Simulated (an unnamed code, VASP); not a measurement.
MoP4 in VASP and in the unnamed code

```
Mo P
1.0
     2.65650   -5.56950    0.00000
     2.65650    5.56950    0.00000
    -2.05152    0.00000    5.44644
Mo P
2 8
Direct
  0.93759 0.06241 0.25000
  0.06241 0.93759 0.75000
  0.18518 0.36236 0.67797
  0.63764 0.81482 0.82203
  0.81482 0.63764 0.32203
  0.36236 0.18518 0.17797
  0.05273 0.49503 0.18996
  0.50497 0.94727 0.31004
  0.94727 0.50497 0.81004
  0.49503 0.05273 0.68996
```

Alike in both runs: task single point; functional r2SCAN; k mesh 4 × 4 × 4; occupations fermi-dirac, width 0.05 eV; collinear spin.

|  | VASP | unnamed code |
| --- | --- | --- |
| version | VASP 6.6.1 | unnamed code |
| potentials or method | VASP PAW PBE potentials, release 64 (Mo_sv, P) | PAW, plane waves, scalar-relativistic |
| plane-wave cutoff (eV) | 520 | 500 |
| valence electrons in the cell | 68 | 68 |

The unnamed code gave:

```
pressure (GPa)                                                : 2.3
traceless stress, the component that is largest in VASP (GPa) : 1.80
rms of the force components (eV/Å)                            : 0.773
net moment per atom (μB)                                      : 0.00
```

Which values does VASP return?

Pressure (GPa): 1.9; traceless stress, the component that is largest in VASP (GPa): 1.88; rms of the force components (eV/Å): 0.816; net moment per atom (μB): 0.00.

VASP's potentials were made for PBE, not for r2SCAN. Atom by atom the forces differ by 0.046 eV/Å (rms over components). The functional is the same, so the differences come from potentials, cutoffs and numerics. The unnamed code's warnings: seeded moment not kept, stability check not made.

Run times:

|  | VASP | unnamed code |
| --- | --- | --- |
| wall time | not given | 76 s |
| run on | 1 core | 2 threads |
| processor | Intel Xeon 6975P-C (Granite Rapids) | Arm Neoverse V1 |
| launch command | `mpirun -np 1 vasp_std > vasp.out` | `dft run input.yaml --threads 2 --pin off --max-ram 5120MiB --backend cpu --events-out ev --progress --plain --runs-dir out` |

Each time is that of a single run on a shared host, so it is rough. A time includes anything else that the run computed. The unnamed code was a development build. These times show the scale of the cost.
